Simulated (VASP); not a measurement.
# GaSb in VASP: relaxation of the atoms with PBEsol

Aim: the relaxation of the atoms of GaSb with PBEsol.

Everything below comes from runs of VASP 6.6.1. Logs are shortened: lines on timing, memory, paths and dates and some standing lists are left out, and cuts for length are marked.

## (1) The cell of the first run

The cell holds a slab with vacuum, 8 atoms: a = 4.321 Å, b = 6.111 Å, c = 23.482 Å, α = 90.00°, β = 90.00°, γ = 90.00°.

## (2) Relaxation of the atoms, PBEsol

Input file INCAR:

```
ALGO     = Normal         # electronic algorithm
DIPOL    = 0.5 0.5 0.500
EDIFF    = 1E-7           # SCF threshold, eV
EDIFFG   = -0.03          # ionic threshold
ENCUT    = 520            # plane-wave cutoff, eV
GGA      = PS             # functional
IBRION   = 2              # ionic algorithm
IDIPOL   = 3            
ISIF     = 2              # what is computed and relaxed
ISMEAR   = 0              # smearing method
KPAR     = 4            
LASPH    = True           # aspherical terms in the spheres
LCHARG   = False          # write CHGCAR
LDIPOL   = True         
LREAL    = False          # projectors in reciprocal space
LWAVE    = False          # write WAVECAR
NELM     = 80             # most SCF steps
NSW      = 90             # ionic steps
PREC     = Accurate       # precision mode
SIGMA    = 0.1            # smearing width, eV
```

Input file KPOINTS:

```
k-points
0
Gamma
  7 5 1
```

Input file POSCAR:

```
GaSb
1.0
    4.3212908977      0.0000000000      0.0000000000
    0.0000000000      6.1112281945      0.0000000000
    0.0000000000      0.0000000000     23.4819363465
Ga Sb
4 4
Selective dynamics
Direct
    0.5000000000      0.5000000000      0.3619803697  F F F
    0.0000000000      0.0000000000      0.4539934566  F F F
    0.5000000000      0.5000000000      0.5460065434  T T T
    0.0000000000      0.0000000000      0.6380196303  T T T
    0.0000000000      0.2500000000      0.3619803697  F F F
    0.5000000000      0.7500000000      0.4539934566  F F F
    0.0000000000      0.2500000000      0.5460065434  T T T
    0.5000000000      0.7500000000      0.6380196303  T T T
```

Potentials or basis: VASP PAW PBE potentials, release 64 (Ga_d, Sb).

On the command line:

```bash
> cat potpaw_PBE.64/Ga_d/POTCAR potpaw_PBE.64/Sb/POTCAR > POTCAR
> mpirun -np 4 vasp_std > vasp.out
```

OUTCAR:

```text
EDIFF = 1E-7
   EDIFFG = -0.03
   ENCUT = 520
   GGA = PS
   IBRION = 2
   ISIF = 2
   ISMEAR = 0
   LASPH = True
   LREAL = False
   NELM = 80
   NSW = 90
   PREC = Accurate

 ion  position               nearest neighbor table
   1  0.500  0.500  0.362-   5 2.65   5 2.65   6 2.65
   2  0.000  0.000  0.454-   7 2.65   6 2.65   6 2.65   5 2.65
   3  0.500  0.500  0.546-   6 2.65   7 2.65   7 2.65   8 2.65
   4  0.000  0.000  0.638-   8 2.65   8 2.65   7 2.65
   5  0.000  0.250  0.362-   1 2.65   1 2.65   2 2.65
   6  0.500  0.750  0.454-   3 2.65   2 2.65   2 2.65   1 2.65
   7  0.000  0.250  0.546-   2 2.65   3 2.65   3 2.65   4 2.65
   8  0.500  0.750  0.638-   4 2.65   4 2.65   3 2.65

  LATTYP: Found a simple orthorhombic cell.
 ALAT       =     4.3212908977
 B/A-ratio  =     1.4142135624
 C/A-ratio  =     5.4340096287

  Lattice vectors:

 A1 = (   4.3212908977,   0.0000000000,   0.0000000000)
 A2 = (   0.0000000000,   6.1112281945,   0.0000000000)
 A3 = (   0.0000000000,   0.0000000000,  23.4819363465)

Analysis of symmetry for initial positions (statically):
=====================================================================
 Subroutine PRICEL returns:
 Original cell was already a primitive cell.

 Routine SETGRP: Setting up the symmetry group for a
 simple orthorhombic supercell.

 Subroutine GETGRP returns: Found  4 space group operations
 (whereof  2 operations were pure point group operations)
 out of a pool of  8 trial point group operations.

The static configuration has the point symmetry C_1h.
 The point group associated with its full space group is C_2v.

Analysis of symmetry for dynamics (positions and initial velocities):
=====================================================================
 Subroutine PRICEL returns:
 Original cell was already a primitive cell.

 Routine SETGRP: Setting up the symmetry group for a
 simple orthorhombic supercell.

 Subroutine GETGRP returns: Found  4 space group operations
 (whereof  2 operations were pure point group operations)
 out of a pool of  8 trial point group operations.

The dynamic configuration has the point symmetry C_1h.
 The point group associated with its full space group is C_2v.

Analysis of constrained symmetry for selective dynamics:
=====================================================================
 Subroutine PRICEL returns:
 Original cell was already a primitive cell.

 Routine SETGRP: Setting up the symmetry group for a
 simple orthorhombic supercell.

 Subroutine GETGRP returns: Found  2 space group operations
 (whereof  2 operations were pure point group operations)
 out of a pool of  8 trial point group operations.

The constrained configuration has the point symmetry C_1h.

 Subroutine INISYM returns: Found  2 space group operations
 (whereof  2 operations are pure point group operations),
 and found     1 'primitive' translations

----------------------------------------------------------------------------------------

                                     Primitive cell

  volume of cell :     620.1202

  direct lattice vectors                    reciprocal lattice vectors
     4.321290898  0.000000000  0.000000000     0.231412331  0.000000000  0.000000000
     0.000000000  6.111228194  0.000000000     0.000000000  0.163633229  0.000000000
     0.000000000  0.000000000 23.481936346     0.000000000  0.000000000  0.042585926

  length of vectors
     4.321290898  6.111228194 23.481936346     0.231412331  0.163633229  0.042585926

  position of ions in fractional coordinates (direct lattice)
     0.500000000  0.500000000  0.361980370
     0.000000000  0.000000000  0.453993457
     0.500000000  0.500000000  0.546006543
     0.000000000  0.000000000  0.638019630
     0.000000000  0.250000000  0.361980370
     0.500000000  0.750000000  0.453993457
     0.000000000  0.250000000  0.546006543
     0.500000000  0.750000000  0.638019630

  ion indices of the primitive-cell ions
[... 39 lines left out ...]
  0.142857  0.000000  0.000000      2.000000
  0.285714  0.000000  0.000000      2.000000
  0.428571  0.000000  0.000000      2.000000
  0.000000  0.200000  0.000000      2.000000
  0.142857  0.200000  0.000000      4.000000
  0.285714  0.200000  0.000000      4.000000
  0.428571  0.200000  0.000000      4.000000
  0.000000  0.400000  0.000000      2.000000
  0.142857  0.400000  0.000000      4.000000
  0.285714  0.400000  0.000000      4.000000
  0.428571  0.400000  0.000000      4.000000
   k-points           NKPTS =     12   k-points in BZ     NKDIM =     12   number of bands    NBANDS=     43
   number of dos      NEDOS =    301   number of ions     NIONS =      8
   total plane-waves  NPLWV = 276480
   dimension x,y,z NGX =    32 NGY =   48 NGZ =  180
   dimension x,y,z NGXF=    64 NGYF=   96 NGZF=  360
   ions per type =               4   4
   NGX,Y,Z   is equivalent  to a cutoff of  12.31, 13.06, 12.74 a.u.
   NGXF,Y,Z  is equivalent  to a cutoff of  24.62, 26.12, 25.49 a.u.
 SYSTEM =  unknown system
   PREC   = accura    normal or accurate (medium, high low for compatibility)
   ISTART =      0    job   : 0-new  1-cont  2-samecut
   ICHARG =      2    charge: 1-file 2-atom 10-const
   ISPIN  =      1    spin polarized calculation?
   LNONCOLLINEAR =      F non collinear calculations
   LSORBIT =      F    spin-orbit coupling
   LASPH  =      T    aspherical Exc in radial PAW
   ENCUT  =  520.0 eV  38.22 Ry    6.18 a.u.   8.03 11.36 43.66*2*pi/ulx,y,z
   NELM   =     80;   NELMIN=  2; NELMDL= -5     # of ELM steps
   EDIFF  = 0.1E-06   stopping-criterion for ELM
   LREAL  =      F    real-space projection
   EDIFFG = -.3E-01   stopping-criterion for IOM
   NSW    =     90    number of steps for IOM
   IBRION =      2    ionic relax: 0-MD 1-quasi-New 2-CG
   NFREE  =      1    steps in history (QN), initial steepest desc. (CG)
   ISIF   =      2    stress and relaxation
   ISYM   =      2    0-nonsym 1-usesym 2-fastsym
   POTIM  = 0.5000    time-step for ionic-motion
   TEBEG  =    0.0;   TEEND  =   0.0 temperature during run
   PSTRESS=    0.0 pullay stress
   NELECT =      72.0000    total number of electrons
   NUPDOWN=      -1.0000    fix difference up-down
   EMIN   =  10.00;   EMAX   =-10.00  energy-range for DOS
   EFERMI =   0.00;   METHOD = LEGACY
   ISMEAR =     0;   SIGMA  =   0.10  broadening in eV -4-tet -1-fermi 0-gaus
   EFERMI_NEDOS =   21; number of points for ismear=-14 and -15
   IALGO  =     38    algorithm
   IMIX   =      4    mixing-type and parameters
     AMIX     =   0.40;   BMIX     =  1.00
     AMIX_MAG =   1.60;   BMIX_MAG =  1.00
  volume/ion in A,a.u.               =      77.52       523.10
  Fermi-wavevector in a.u.,A,eV,Ry     =   0.798657  1.509243  8.678519  0.637853
  Thomas-Fermi vector in A             =   1.905610
   LORBIT       =      0    0 simple, 1 ext, 2 COOP (PROOUT), +10 PAW based schemes
   GGA     = PS    functional components
   LHFCALC =     F    Hartree Fock is set to
   AEXX    =    0.0000 exact exchange contribution
   IVDW    =     0    specifies the selected vdW correction
   LEPSILON=     F    determine dielectric tensor
   LRPA    =     F    only Hartree local field effects (RPA)
 conjugate gradient relaxation of ions
 non-spin polarized calculation
 Gauss-broadening in eV      SIGMA  =   0.10
  energy-cutoff  :      520.00
  volume of cell :      620.12
 maximum number of plane-waves:     16768
   NGX = 17   NGY = 23   NGZ = 87

--------------------------------------- Ionic step        1  -------------------------------------------

 number of electron      72.0000077 magnetization

 Free energy of the ion-electron system (eV)
  ---------------------------------------------------
  ext. energy  EPLUGINS =         0.00000000
  ---------------------------------------------------
  free energy    TOTEN  =       -29.64857593 eV

  energy without entropy =      -29.64593316  energy(sigma->0) =      -29.64725454

------------------------ aborting loop because EDIFF is reached ----------------------------------------

  FORCE on cell =-STRESS in cart. coord.  units (eV):
  Direction    XX          YY          ZZ          XY          YZ          ZX
  --------------------------------------------------------------------------------------
  -------------------------------------------------------------------------------------
  Total       -0.9325313     -0.9427831      0.7128386      0.0000000     -0.0000033      0.0000000
  in kB       -2.4093400     -2.4358270      1.8417298      0.0000000     -0.0000084      0.0000000
  external PRESSURE =      -1.0011458 kB  Pullay stress =       0.0000000 kB
[... 107 lines left out ...]
  FREE ENERGIE OF THE ION-ELECTRON SYSTEM (eV)
  ---------------------------------------------------
  free  energy   TOTEN  =       -29.8871169849 eV

  energy  without entropy=      -29.8868911128  energy(sigma->0) =      -29.88700405

 dipolmoment           0.000000      0.000000      0.006216 electrons x Angstroem

 vacuum level on the upper side and lower side of the slab       (xc-potential included)        -0.193        -0.057

[... ionic steps 4 to 17 ...]

--------------------------------------- Ionic step       18  -------------------------------------------

 number of electron      72.0000057 magnetization

------------------------ aborting loop because EDIFF is reached ----------------------------------------
[... 79 lines left out ...]
--------------------------------------- Ionic step       20  -------------------------------------------

 number of electron      72.0000057 magnetization

 dipolmoment           0.000000      0.000000     -0.021439 electrons x Angstroem

 Free energy of the ion-electron system (eV)
  ---------------------------------------------------
  ext. energy  EPLUGINS =         0.00000000
  ---------------------------------------------------
  free energy    TOTEN  =       -30.10171644 eV

  energy without entropy =      -30.10019400  energy(sigma->0) =      -30.10095522

 E-fermi :  -1.0943     XC(G=0):  -4.0204

 val. band max:       -1.1883853903   @ k =   0.0000   0.0000   0.0000
 cond. band min:      -0.9724909996   @ k =   0.0000   0.4000   0.0000
 fundamental gap:      0.2158943907
 Fermi energy:        -1.0943208866

 k-point     1 :       0.0000    0.0000    0.0000
  band No.  band energies     occupation
      1     -16.2613      2.00000
      2     -16.2078      2.00000
      3     -16.1939      2.00000
      4     -16.1819      2.00000
      5     -16.1725      2.00000
      6     -16.1499      2.00000
[... 541 lines left out ...]
     42       2.2618      0.00000
     43       2.5592      0.00000

------------------------ aborting loop because EDIFF is reached ----------------------------------------

 vacuum level on the upper side and lower side of the slab       (xc-potential included)        -0.084         0.063

  FORCE on cell =-STRESS in cart. coord.  units (eV):
  Direction    XX          YY          ZZ          XY          YZ          ZX
  --------------------------------------------------------------------------------------
  -------------------------------------------------------------------------------------
  Total       -1.2557985     -0.9613592      0.2787114      0.0000000      1.2510070      0.0000000
  in kB       -3.2445512     -2.4838214      0.7200943      0.0000000      3.2321716      0.0000000
  external PRESSURE =      -1.6694261 kB  Pullay stress =       0.0000000 kB
[... 23 lines left out ...]
  FREE ENERGIE OF THE ION-ELECTRON SYSTEM (eV)
  ---------------------------------------------------
  free  energy   TOTEN  =       -30.1017164435 eV

  energy  without entropy=      -30.1001940020  energy(sigma->0) =      -30.10095522

 reached required accuracy - stopping structural energy minimisation

 vacuum level on the upper side and lower side of the slab         3.288         3.443
```

It took 52 min on 4 MPI ranks of Intel Xeon Platinum 8488C (Sapphire Rapids), shared host; peak memory 0.86 GiB.

What came out:

- Free energy: -30.1017 eV
- Energy gained by relaxing: 56.6 meV/atom
- Ionic steps: 20
- Band gap on the k mesh: 0.22 eV (least direct gap 0.51 eV)

Step by step:
```csv
step,energy change (eV),largest force on free atoms (eV/Å),pressure (GPa)
1,0.0000,1.0008,-0.10
2,-0.0912,0.8749,-0.10
3,-0.2385,0.7412,-0.10
4,-0.2466,0.8646,-0.11
5,-0.3379,0.6611,-0.16
6,-0.4154,0.4190,-0.29
7,-0.4192,0.3531,-0.27
8,-0.4387,0.2268,-0.28
9,-0.4388,0.2283,-0.28
10,-0.4459,0.1193,-0.27
11,-0.4464,0.1029,-0.26
12,-0.4480,0.0595,-0.26
13,-0.4483,0.0867,-0.25
14,-0.4496,0.0783,-0.23
15,-0.4503,0.1124,-0.20
16,-0.4513,0.0823,-0.19
17,-0.4523,0.0589,-0.17
18,-0.4529,0.0356,-0.16
19,-0.4529,0.0507,-0.16
20,-0.4531,0.0213,-0.17
```

Final structure:
```xyz
8
Lattice="4.3213 0.0000 0.0000 0.0000 6.1112 0.0000 0.0000 0.0000 23.4819" Properties=species:S:1:pos:R:3 pbc="T T T"
Ga    2.1606    3.0556    8.5000
Ga    0.0000    0.0000   10.6606
Ga    2.1606    3.1152   12.9500
Ga    0.0000    5.7615   14.5314
Sb    0.0000    1.5278    8.5000
Sb    2.1606    4.5834   10.6606
Sb    0.0000    1.5973   12.8009
Sb    2.1606    4.4465   15.2508
```

Caveat: semilocal functionals underestimate gaps, and a narrow one can read as zero; the PAW data sets were made with another functional, which shifts forces and pressure a little; spin-orbit coupling is left out, which moves the levels of the heavy elements.
